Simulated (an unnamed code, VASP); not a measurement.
LaHg: VASP beside the unnamed code

```
La Hg
1.0
     4.01289    0.00000    0.00000
     0.00000    4.01289    0.00000
     0.00000    0.00000    4.01289
La Hg
1 1
Direct
  0.50000 0.50000 0.50000
  0.00000 0.00000 0.00000
```

Alike in both runs: task single point; functional r2SCAN; k mesh 8 × 8 × 8; occupations fermi-dirac, width 0.0116 eV; no spin polarisation.

|  | VASP | unnamed code |
| --- | --- | --- |
| version | VASP 6.6.1 | unnamed code |
| potentials or method | VASP PAW PBE potentials, release 64 (La, Hg) | PAW plane waves |
| plane-wave cutoff (eV) | 550 | 500 |
| valence electrons in the cell | 23 | 31 |

The unnamed code gave:

| Property | Result |
| --- | --- |
| pressure (GPa) | -4.0 |

**Question.** Estimate VASP's values.

**Answer.** Pressure (GPa): -4.1.

VASP's potentials were made for PBE, not for r2SCAN. VASP's potentials hold 23 valence electrons a cell and the unnamed code's 31, so a difference there can come from the potentials and not from the codes.

Spin-orbit coupling is off throughout.
